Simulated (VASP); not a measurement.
Runs of VASP 6.6.1 on Ni2H. It takes space group P3m1 (No. 156, trigonal). The conventional cell has a = 2.516 Å, b = 2.516 Å, c = 4.184 Å, α = 90.00°, β = 90.00°, γ = 120.00°. Within 2.7 Å of Ni (site symmetry 3m) lie 3 H at 1.82 Å and 12 Ni at 2.48 to 2.61 Å. Within 2.7 Å of Ni (site symmetry 3m) lie 3 H at 1.80 Å and 12 Ni at 2.48 to 2.61 Å. Within 2.4 Å of H (site symmetry 3m) lie 6 Ni at 1.80 to 1.82 Å. 

```tsv
spin	fixed moment (μB)	pressure (GPa)	moment (μB)	largest force (eV/Å)
collinear, zero start	0.0	-1.8	0.00	0.04
collinear, ferromagnetic start	1.8	3.9	1.80	0.29
collinear, ferromagnetic start	3.6	27.3	3.60	0.83
collinear, ferromagnetic start	0.9	(a)	0.90	0.07
collinear, ferromagnetic start	2.7	(b)	2.70	0.52
```

Alike in all rows: task single point; level PBEsol; potentials or basis VASP PAW PBE potentials, release 64 (Ni, H); cell as given; k mesh 10 × 10 × 6; cutoff (eV) 600; smearing gaussian 0.02 eV.

Q: Fill in the values left out.

A: (a) -0.6; (b) 12.0.

Caveats: the PAW data sets were made with another functional, which shifts forces and pressure a little; the total moment is fixed, so each spin has its own Fermi level and the state may be an excited one (at least some runs); the cell stands under pressure (at least some runs); the total moment is fixed, so each spin has its own Fermi level (at least some runs); the stress differs along the axes, from 21 to 30 GPa (at least some runs).

Time and hardware: 5 timed runs behind this (PBEsol single point; inputs of 3 atoms) took 2.2 to 2.5 min of wall time each (median 2.4 min), on one MPI rank of Intel Xeon 8259CL. Launch command: `mpirun -np 1 vasp_std > vasp.out`. The hosts were shared with other jobs.
